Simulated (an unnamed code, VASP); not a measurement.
# Os: VASP beside the unnamed code

```
Os
1.0
     1.37832   -4.76122    0.00000
     1.37832    4.76122    0.00000
     0.00000    0.00000    4.71102
Os
4
Direct
  0.12603 0.87397 0.01824
  0.62603 0.37397 0.48176
  0.87397 0.12603 0.98176
  0.37397 0.62603 0.51824
```

Alike in both runs: functional PBE; k mesh 18 × 18 × 10; occupations gaussian, width 0.1 eV; no spin polarisation.

The unnamed code relaxed the structure, and its values are those at the end. VASP's run is a single point on that final structure, the one shown.

```csv
,VASP,unnamed code
version,VASP 6.6.1,unnamed code
potentials or method,"VASP PAW PBE potentials, release 64 (Os)","scalar-relativistic, plane waves, PAW"
plane-wave cutoff (eV),520,420
valence electrons in the cell,32,64
```

VASP gave:

* gap on the k mesh at the Fermi level (eV): none
* pressure (GPa): -0.4
* rms of the force components (eV/Å): 0.066

Task: What did the unnamed code give for the same quantities?

Result: gap on the k mesh at the Fermi level (eV): none; pressure (GPa): 0.0; rms of the force components (eV/Å): 0.000.

A gap of «none» marks a metal or a gap that the smearing closes. VASP's potentials hold 32 valence electrons a cell and the unnamed code's 64, so a difference there can come from the potentials and not from the codes.

Spin-orbit coupling is off throughout.
